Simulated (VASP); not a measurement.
# MoSeO in VASP: settings compared

Aim: see how the results for MoSeO move with the level of theory and the settings. Levels: LDA, PBE, PBEsol, r2SCAN. Tasks: relaxation of cell and atoms.

Everything below comes from runs of VASP 6.6.1. Logs are shortened: lines on timing, memory, paths and dates and some standing lists are left out, and cuts for length are marked.

### 1 The cell of the first run

The cell holds a slab with vacuum, 3 atoms: a = 3.067 Å, b = 3.067 Å, c = 30.155 Å, α = 90.00°, β = 90.00°, γ = 120.00°.

### 2 Relaxation of cell and atoms, LDA

The input, INCAR:

```
SYSTEM = MoSeO
PREC     = Accurate       ! precision mode
ENCUT    = 800            ! plane-wave cutoff, eV
EDIFF    = 1E-7           ! SCF threshold, eV
ISMEAR   = -1             ! smearing method
SIGMA    = 0.02           ! smearing width, eV
LREAL    = .FALSE.        ! projectors in reciprocal space
LASPH    = .TRUE.         ! aspherical terms in the spheres
NELM     = 300            ! most SCF steps
ALGO     = Normal         ! electronic algorithm
ISIF     = 3              ! what is computed and relaxed
LWAVE    = .FALSE.        ! write WAVECAR
LCHARG   = .FALSE.        ! write CHGCAR
LDIPOL   = .TRUE.       
IDIPOL   = 3            
DIPOL    = 0.5 0.5 0.298
GGA      = CA             ! functional
IBRION   = 2              ! ionic algorithm
NSW      = 80             ! ionic steps
EDIFFG   = -0.005         ! ionic threshold
GGA_COMPAT= .FALSE.      
NELMIN   = 4            
NELMDL   = -8           
AMIX     = 0.1          
BMIX     = 1E-4         
AMIX_MAG = 0.4          
BMIX_MAG = 1E-4         
KPAR     = 4
```

The input, KPOINTS:

```
Automatic mesh
0
G
  12 12 1
  0 0 0
```

The input, POSCAR:

```
MoSeO
1.0
    3.0674340155      0.0000000000      0.0000000000
   -1.5337170078      2.6564757819      0.0000000000
    0.0000000000      0.0000000000     30.1549739584
Mo O Se
1 1 1
Direct
    0.3333333333      0.6666666667      0.3057450453
    0.6666666667      0.3333333333      0.3425828983
    0.6666666667      0.3333333333      0.2470467311
```

Potentials or basis: VASP PAW LDA potentials, release 64 (Mo_sv, O, Se).

Started as:

```sh
$ cat potpaw_LDA.64/Mo_sv/POTCAR potpaw_LDA.64/O/POTCAR potpaw_LDA.64/Se/POTCAR > POTCAR
$ mpirun -np 4 vasp_std > vasp.out
```

OUTCAR:

```text
SYSTEM = MoSeO
   PREC = Accurate
   ENCUT = 800
   EDIFF = 1E-7
   ISMEAR = -1
   LREAL = .FALSE.
   LASPH = .TRUE.
   NELM = 300
   ISIF = 3
   GGA = CA
   IBRION = 2
   NSW = 80
   EDIFFG = -0.005
   NELMIN = 4
   NELMDL = -8
   AMIX = 0.1
   AMIX_MAG = 0.4

 ion  position               nearest neighbor table
   1  0.333  0.667  0.306-   2 2.09   2 2.09   2 2.09   3 2.50   3 2.50   3 2.50
   2  0.667  0.333  0.343-   1 2.09   1 2.09   1 2.09
   3  0.667  0.333  0.247-   1 2.50   1 2.50   1 2.50

  LATTYP: Found a hexagonal cell.
 ALAT       =     3.0674340155
 C/A-ratio  =     9.8306838243

  Lattice vectors:

 A1 = (   3.0674340155,   0.0000000000,   0.0000000000)
 A2 = (  -1.5337170078,   2.6564757819,   0.0000000000)
 A3 = (   0.0000000000,   0.0000000000,  30.1549739584)

Analysis of symmetry for initial positions (statically):
=====================================================================
 Subroutine PRICEL returns:
 Original cell was already a primitive cell.

 Routine SETGRP: Setting up the symmetry group for a
 hexagonal supercell.

 Subroutine GETGRP returns: Found  6 space group operations
 (whereof  6 operations were pure point group operations)
 out of a pool of 24 trial point group operations.

The static configuration has the point symmetry C_3v.

Analysis of symmetry for dynamics (positions and initial velocities):
=====================================================================
 Subroutine PRICEL returns:
 Original cell was already a primitive cell.

 Routine SETGRP: Setting up the symmetry group for a
 hexagonal supercell.

 Subroutine GETGRP returns: Found  6 space group operations
 (whereof  6 operations were pure point group operations)
 out of a pool of 24 trial point group operations.

The dynamic configuration has the point symmetry C_3v.

 Subroutine INISYM returns: Found  6 space group operations
 (whereof  6 operations are pure point group operations),
 and found     1 'primitive' translations

----------------------------------------------------------------------------------------

                                     Primitive cell

[... 125 lines left out ...]

 number of electron      26.0000000 magnetization

 Free energy of the ion-electron system (eV)
  ---------------------------------------------------
  ext. energy  EPLUGINS =         0.00000000
  ---------------------------------------------------
  free energy    TOTEN  =       -25.44975061 eV

  energy without entropy =      -25.44975061  energy(sigma->0) =      -25.44975061

------------------------ aborting loop because EDIFF is reached ----------------------------------------

  FORCE on cell =-STRESS in cart. coord.  units (eV):
  Direction    XX          YY          ZZ          XY          YZ          ZX
  --------------------------------------------------------------------------------------
  -------------------------------------------------------------------------------------
  Total       -2.5557129     -2.5557129     -1.8545649      0.0000000      0.0000000     -0.0000000
  in kB      -16.6641280    -16.6641280    -12.0924021      0.0000000      0.0000000     -0.0000000
  external PRESSURE =     -15.1402193 kB  Pullay stress =       0.0000000 kB
[... 92 lines left out ...]
  FREE ENERGIE OF THE ION-ELECTRON SYSTEM (eV)
  ---------------------------------------------------
  free  energy   TOTEN  =       -25.5033910335 eV

  energy  without entropy=      -25.5033910334  energy(sigma->0) =      -25.50339103

[... ionic steps 4 to 9 ...]

--------------------------------------- Ionic step       10  -------------------------------------------

 number of electron      25.9999999 magnetization

 dipolmoment           0.000000      0.000000      0.101489 electrons x Angstroem

------------------------ aborting loop because EDIFF is reached ----------------------------------------

  FORCE on cell =-STRESS in cart. coord.  units (eV):
  Direction    XX          YY          ZZ          XY          YZ          ZX
  --------------------------------------------------------------------------------------
  -------------------------------------------------------------------------------------
  Total       -0.0332738     -0.0332738     -0.0210408      0.0000000      0.0000000     -0.0000000
  in kB       -0.2259453     -0.2259453     -0.1428773      0.0000000      0.0000000     -0.0000000
  external PRESSURE =      -0.1982560 kB  Pullay stress =       0.0000000 kB
[... 61 lines left out ...]
--------------------------------------- Ionic step       12  -------------------------------------------

 number of electron      25.9999999 magnetization

 dipolmoment          -0.000000      0.000000      0.101548 electrons x Angstroem

 Free energy of the ion-electron system (eV)
  ---------------------------------------------------
  ext. energy  EPLUGINS =         0.00000000
  ---------------------------------------------------
  free energy    TOTEN  =       -25.50553456 eV

  energy without entropy =      -25.50553456  energy(sigma->0) =      -25.50553456

 E-fermi :  -2.6901     XC(G=0):  -2.5249

 val. band max:       -3.0722980522   @ k =   0.0000   0.0000   0.0000
 cond. band min:      -2.2104168367   @ k =   0.3333   0.3333   0.0000
 fundamental gap:      0.8618812155
 Fermi energy:        -2.6901424347

 k-point     1 :       0.0000    0.0000    0.0000
  band No.  band energies     occupation
      1     -64.6413      2.00000
      2     -39.0681      2.00000
      3     -38.6144      2.00000
      4     -38.6144      2.00000
      5     -21.9444      2.00000
      6     -18.7015      2.00000
[... 359 lines left out ...]
      6     -16.1232      2.00000
[... 9 lines left out ...]
     16       0.1611      0.00000
     17       0.6429      0.00000

------------------------ aborting loop because EDIFF is reached ----------------------------------------

 vacuum level on the upper side and lower side of the slab       (xc-potential included)         1.127        -1.175

  FORCE on cell =-STRESS in cart. coord.  units (eV):
  Direction    XX          YY          ZZ          XY          YZ          ZX
  --------------------------------------------------------------------------------------
  -------------------------------------------------------------------------------------
  Total       -0.0064187     -0.0064187     -0.0010560      0.0000000      0.0000000      0.0000000
  in kB       -0.0436029     -0.0436029     -0.0071736      0.0000000      0.0000000      0.0000000
  external PRESSURE =      -0.0314598 kB  Pullay stress =       0.0000000 kB
[... 18 lines left out ...]
  FREE ENERGIE OF THE ION-ELECTRON SYSTEM (eV)
  ---------------------------------------------------
  free  energy   TOTEN  =       -25.5055345614 eV

  energy  without entropy=      -25.5055345613  energy(sigma->0) =      -25.50553456

 reached required accuracy - stopping structural energy minimisation

 vacuum level on the upper side and lower side of the slab         3.608         1.273
```

CONTCAR:

```text
MoSeO
   1.00000000000000
     3.0149031706529885    0.0000000000009830   -0.0000000000000000
    -1.5074515853747865    2.6109827357774607    0.0000000000000000
    -0.0000000000000000    0.0000000000000000   29.9616208572059435
  Mo              O               Se
     1     1     1
Direct
     0.3333333332999970    0.6666666667000030    0.3058887809462110
     0.6666666667000030    0.3333333332999970    0.3423133929586085
     0.6666666667000030    0.3333333332999970    0.2471725007951815

  0.00000000E+00  0.00000000E+00  0.00000000E+00
  0.00000000E+00  0.00000000E+00  0.00000000E+00
  0.00000000E+00  0.00000000E+00  0.00000000E+00
```

Wall time 7.4 min (4 MPI ranks of Intel Xeon Platinum 8375C at 2.90GHz (Ice Lake), shared host); peak memory 0.55 GiB.

Results:

```
Free energy                           : -25.5055 eV
Relaxed cell                          : a = 3.015 Å, b = 3.015 Å, c = 29.962 Å, α = 90.00°, β = 90.00°, γ = 120.00°
Space group after relaxing (to 0.1 Å) : P3m1 (No. 156)
Energy gained by relaxing             : 18.6 meV/atom
Ionic steps                           : 12
Largest force after relaxing          : 0.003 eV/Å
Band gap on the k mesh                : 0.86 eV (least direct gap 2.10 eV)
```

Forces on the atoms (eV/Å):
```
Mo   0.000  0.000  0.002
O    0.000  0.000  0.001
Se   0.000  0.000 -0.003
```

Step by step:
```csv
step,energy change (eV),largest force (eV/Å),pressure (GPa),volume (Å³)
1,0.0000,0.7543,-1.51,245.72
2,0.1854,2.1370,3.95,219.20
3,-0.0536,0.1630,-0.06,236.70
4,-0.0537,0.1819,-0.02,236.49
5,-0.0537,0.1982,0.01,236.31
6,-0.0552,0.1779,0.02,235.58
7,-0.0556,0.0850,0.02,235.82
8,-0.0557,0.0625,-0.04,236.04
9,-0.0558,0.0074,-0.02,235.94
10,-0.0558,0.0057,-0.02,235.94
11,-0.0558,0.0176,0.01,235.71
12,-0.0558,0.0035,0.00,235.85
```

Final structure:
```
Mo O Se
1.0
     3.01490    0.00000    0.00000
    -1.50745    2.61098    0.00000
     0.00000    0.00000   29.96162
Mo O Se
1 1 1
Direct
  0.33333 0.66667 0.30589
  0.66667 0.33333 0.34231
  0.66667 0.33333 0.24717
```

Caveat: the relaxation moved the vacuum too, so the length across it says nothing of the material.

### 3 Relaxation of cell and atoms, PBE

This run uses another cell than the first one.

The input, INCAR:

```
ALGO     = Normal         # electronic algorithm
DIPOL    = 0.5 0.5 0.500
EDIFF    = 1E-7           # SCF threshold, eV
EDIFFG   = -0.005         # ionic threshold
ENCUT    = 700            # plane-wave cutoff, eV
GGA      = PE             # functional
GGA_COMPAT= False        
IBRION   = 2              # ionic algorithm
IDIPOL   = 3            
ISIF     = 3              # what is computed and relaxed
ISMEAR   = -1             # smearing method
LASPH    = True           # aspherical terms in the spheres
LATTICE_CONSTRAINTS= .TRUE. .TRUE. .FALSE.
LCHARG   = False          # write CHGCAR
LDIPOL   = True         
LREAL    = False          # projectors in reciprocal space
LWAVE    = False          # write WAVECAR
NELM     = 120            # most SCF steps
NELMDL   = -8           
NELMIN   = 4            
NSW      = 80             # ionic steps
PREC     = Accurate       # precision mode
SIGMA    = 0.02           # smearing width, eV
```

The input, KPOINTS:

```
k-points
0
Gamma
  12 12 1
```

The input, POSCAR:

```
MoSeO
1.0
    3.2543616650      0.0000000000      0.0000000000
   -1.6271808325      2.8183598750      0.0000000000
    0.0000000000      0.0000000000     18.0000000000
Mo O Se
1 1 1
Direct
    0.3333333333      0.6666666667      0.5000000000
    0.6666666667      0.3333333333      0.5882635272
    0.6666666667      0.3333333333      0.4117364728
```

Potentials or basis: VASP PAW PBE potentials, release 64 (Mo_sv, O, Se).

Started as:

```sh
$ cat potpaw_PBE.64/Mo_sv/POTCAR potpaw_PBE.64/O/POTCAR potpaw_PBE.64/Se/POTCAR > POTCAR
$ mpirun -np 1 vasp_std > vasp.out
```

It took 11 min on 1 thread of Intel Xeon 6975P-C (Granite Rapids), shared host; peak memory 0.44 GiB.

The run converged. Its results:

```
Free energy                           : -22.7868 eV
Relaxed cell                          : a = 3.070 Å, b = 3.070 Å, c = 18.000 Å, α = 90.00°, β = 90.00°, γ = 120.00°
Space group after relaxing (to 0.1 Å) : P3m1 (No. 156)
Energy gained by relaxing             : 661.3 meV/atom
Ionic steps                           : 18
Band gap on the k mesh                : 0.79 eV (least direct gap 1.94 eV)
```

Forces in eV/Å, atoms in the order of the input:
```
Mo   0.000  0.000 -0.002
O    0.000  0.000  0.001
Se   0.000  0.000  0.001
```

Step by step:
| step | energy change (eV) | largest force (eV/Å) | pressure (GPa) | volume (Å³) |
| --- | --- | --- | --- | --- |
| 1 | 0.0000 | 6.3958 | -4.81 | 165.10 |
| 2 | -1.7006 | 3.3107 | 0.31 | 142.14 |
| 3 | -1.8693 | 1.6396 | -2.34 | 146.65 |
| 4 | -1.9216 | 0.3712 | 2.32 | 140.18 |
| 5 | -1.9468 | 0.6012 | 0.50 | 142.43 |
| 6 | -1.9753 | 0.6737 | 0.10 | 146.18 |
| 7 | -1.9770 | 0.4379 | 0.16 | 145.46 |
| 8 | -1.9825 | 0.1323 | -0.34 | 147.69 |
| 9 | -1.9834 | 0.0921 | -0.21 | 147.09 |
| 10 | -1.9836 | 0.0625 | 0.09 | 146.67 |
| 11 | -1.9837 | 0.0335 | -0.02 | 146.82 |
| 12 | -1.9837 | 0.0345 | -0.02 | 146.82 |
| 13 | -1.9838 | 0.0163 | 0.00 | 146.84 |
| 14 | -1.9838 | 0.0066 | 0.00 | 146.83 |
| 15 | -1.9838 | 0.0063 | 0.00 | 146.83 |
| 16 | -1.9838 | 0.0055 | -0.02 | 146.89 |
| 17 | -1.9838 | 0.0054 | -0.02 | 146.90 |
| 18 | -1.9838 | 0.0024 | -0.01 | 146.89 |

Final structure:
```xyz
3
Lattice="3.0697 0.0000 0.0000 -1.5349 2.6585 0.0000 0.0000 0.0000 18.0000" Properties=species:S:1:pos:R:3 pbc="T T T"
Mo    0.0000    1.7723    9.2201
O     1.5349    0.8862   10.3317
Se    1.5349    0.8862    7.4482
```

Levels at points of the mesh, in eV from the valence-band top:
```csv
k point,band 11,band 12,band 13,band 14,band 15,band 16
"(0.00, 0.00, 0.00)",-1.73,-1.73,0.00,1.99,1.99,2.86
"(0.50, 0.00, 0.00)",-2.96,-1.84,-1.12,1.34,1.81,2.76
```

Caveat: the relaxation moved the vacuum too, so the length across it says nothing of the material.

### 4 Relaxation of cell and atoms, PBEsol

The input, INCAR:

```
SYSTEM = MoSeO
PREC = Accurate
ENCUT = 700
EDIFF = 1E-7
ISMEAR = -1
SIGMA = 0.02
LREAL = .False.
LASPH = .True.
NELM = 120
ALGO = Normal
ISIF = 3
LWAVE = .False.
LCHARG = .False.
LDIPOL = .True.
IDIPOL = 3
DIPOL = 0.5 0.5 0.298
GGA = PS
IBRION = 2
NSW = 80
EDIFFG = -0.005
GGA_COMPAT = .False.
NELMIN = 4
NELMDL = -8
LATTICE_CONSTRAINTS = .TRUE. .TRUE. .FALSE.
```

The input, KPOINTS:

```
regular mesh
0
Gamma
  12 12 1
  0 0 0
```

The input, POSCAR:

```
MoSeO
1.0
    3.0674340155      0.0000000000      0.0000000000
   -1.5337170078      2.6564757819      0.0000000000
    0.0000000000      0.0000000000     30.1549739584
Mo O Se
1 1 1
Direct
    0.3333333333      0.6666666667      0.3057450453
    0.6666666667      0.3333333333      0.3425828983
    0.6666666667      0.3333333333      0.2470467311
```

Started as:

```sh
$ cat potpaw_PBE.64/Mo_sv/POTCAR potpaw_PBE.64/O/POTCAR potpaw_PBE.64/Se/POTCAR > POTCAR
$ mpirun -np 1 vasp_std > vasp.out
```

Wall time 8.5 min (1 thread of Intel Xeon 6975P-C (Granite Rapids), shared host); peak memory 0.63 GiB.

It converged, with:

| Item | Value |
| --- | --- |
| Free energy | -24.3791 eV |
| Relaxed cell | a = 3.031 Å, b = 3.031 Å, c = 30.155 Å, α = 90.00°, β = 90.00°, γ = 120.00° |
| Space group after relaxing (to 0.1 Å) | P3m1 (No. 156) |
| Energy gained by relaxing | 7.4 meV/atom |
| Ionic steps | 8 |
| Band gap on the k mesh | 0.88 eV (least direct gap 2.07 eV) |

Forces on the atoms (eV/Å):
```
Mo   0.000  0.000  0.003
O    0.000  0.000 -0.002
Se   0.000  0.000 -0.001
```

Step by step:
| step | energy change (eV) | largest force (eV/Å) | pressure (GPa) | volume (Å³) |
| --- | --- | --- | --- | --- |
| 1 | 0.0000 | 0.3674 | -0.95 | 245.72 |
| 2 | 0.0185 | 0.6486 | 1.43 | 232.80 |
| 3 | -0.0222 | 0.0375 | -0.01 | 240.12 |
| 4 | -0.0222 | 0.0460 | 0.01 | 240.00 |
| 5 | -0.0223 | 0.0269 | 0.00 | 239.85 |
| 6 | -0.0223 | 0.0263 | 0.01 | 239.86 |
| 7 | -0.0223 | 0.0077 | -0.02 | 239.86 |
| 8 | -0.0223 | 0.0025 | -0.01 | 239.86 |

Final structure:
```
Mo O Se
1.0
     3.03063    0.00000    0.00000
    -1.51532    2.62461    0.00000
     0.00000    0.00000   30.15497
Mo O Se
1 1 1
Direct
  0.33333 0.66667 0.30574
  0.66667 0.33333 0.34240
  0.66667 0.33333 0.24723
```

Levels at points of the mesh, in eV from the valence-band top:
```csv
k point,band 9,band 10,band 11,band 12,band 13,band 14,band 15,band 16,band 17
"(0.00, 0.00, 0.00)",-5.20,-3.84,-1.70,-1.70,0.00,2.10,2.10,3.07,3.07
"(0.50, 0.00, 0.00)",-5.00,-4.86,-3.01,-1.78,-1.15,1.42,1.98,2.92,3.85
```

Caveat: the relaxation moved the vacuum too, so the length across it says nothing of the material; the PAW data sets were made with another functional, which shifts forces and pressure a little.

### 5 Relaxation of cell and atoms, LDA

The input, INCAR:

```
SYSTEM = MoSeO
PREC     = Accurate       ! precision mode
ENCUT    = 700            ! plane-wave cutoff, eV
EDIFF    = 1E-7           ! SCF threshold, eV
ISMEAR   = -1             ! smearing method
SIGMA    = 0.02           ! smearing width, eV
LREAL    = .FALSE.        ! projectors in reciprocal space
LASPH    = .TRUE.         ! aspherical terms in the spheres
NELM     = 120            ! most SCF steps
ALGO     = Normal         ! electronic algorithm
ISIF     = 3              ! what is computed and relaxed
LWAVE    = .FALSE.        ! write WAVECAR
LCHARG   = .FALSE.        ! write CHGCAR
LDIPOL   = .TRUE.       
IDIPOL   = 3            
DIPOL    = 0.5 0.5 0.298
GGA      = CA             ! functional
IBRION   = 2              ! ionic algorithm
NSW      = 80             ! ionic steps
EDIFFG   = -0.005         ! ionic threshold
GGA_COMPAT= .FALSE.      
NELMIN   = 4            
NELMDL   = -8           
LATTICE_CONSTRAINTS= .TRUE. .TRUE. .FALSE.
```

The input, KPOINTS:

```
Automatic mesh
0
G
  12 12 1
  0 0 0
```

POSCAR is that of step 4.

Potentials or basis: VASP PAW LDA potentials, release 64 (Mo_sv, O, Se).

Started as:

```sh
$ cat potpaw_LDA.64/Mo_sv/POTCAR potpaw_LDA.64/O/POTCAR potpaw_LDA.64/Se/POTCAR > POTCAR
$ mpirun -np 1 vasp_std > vasp.out
```

Wall time 10 min (1 thread of Intel Xeon 6975P-C (Granite Rapids), shared host); peak memory 0.53 GiB.

The run converged. Its results:

| Item | Value |
| --- | --- |
| Free energy | -25.5052 eV |
| Relaxed cell | a = 3.014 Å, b = 3.014 Å, c = 30.155 Å, α = 90.00°, β = 90.00°, γ = 120.00° |
| Space group after relaxing (to 0.1 Å) | P3m1 (No. 156) |
| Energy gained by relaxing | 18.9 meV/atom |
| Ionic steps | 13 |
| Band gap on the k mesh | 0.87 eV (least direct gap 2.11 eV) |

Step by step:
```
step  energy change (eV)  largest force (eV/Å)  pressure (GPa)  volume (Å³)
   1              0.0000                0.7539           -1.53       245.72
   2              0.0620                1.2761            2.58       225.74
   3             -0.0566                0.0487           -0.05       237.26
   4             -0.0566                0.0449           -0.02       237.09
   5             -0.0566                0.0463            0.00       237.11
   6             -0.0566                0.0110           -0.01       237.10
   7             -0.0566                0.0070           -0.01       237.20
   8             -0.0566                0.0063           -0.01       237.22
   9             -0.0566                0.0052           -0.02       237.24
  10             -0.0566                0.0056           -0.02       237.23
  11             -0.0566                0.0059           -0.02       237.22
  12             -0.0566                0.0054            0.00       237.20
  13             -0.0566                0.0011           -0.01       237.21
```

Final structure:
```xyz
3
Lattice="3.0139 0.0000 0.0000 -1.5069 2.6101 0.0000 0.0000 0.0000 30.1550" Properties=species:S:1:pos:R:3 pbc="T T T"
Mo    0.0000    1.7401    9.2227
O     1.5069    0.8700   10.3145
Se    1.5069    0.8700    7.4628
```

Levels at points of the mesh, in eV from the valence-band top:
| k point | band 10 | band 11 | band 12 | band 13 | band 14 | band 15 | band 16 | band 17 |
| --- | --- | --- | --- | --- | --- | --- | --- | --- |
| (0.00, 0.00, 0.00) | -3.94 | -1.73 | -1.73 | 0.00 | 2.14 | 2.14 | 3.11 | 3.11 |
| (0.50, 0.00, 0.00) | -4.94 | -3.03 | -1.78 | -1.16 | 1.41 | 2.01 | 2.95 | 3.91 |

Caveat: the relaxation moved the vacuum too, so the length across it says nothing of the material.

(Part 1 of 2 ends here.)
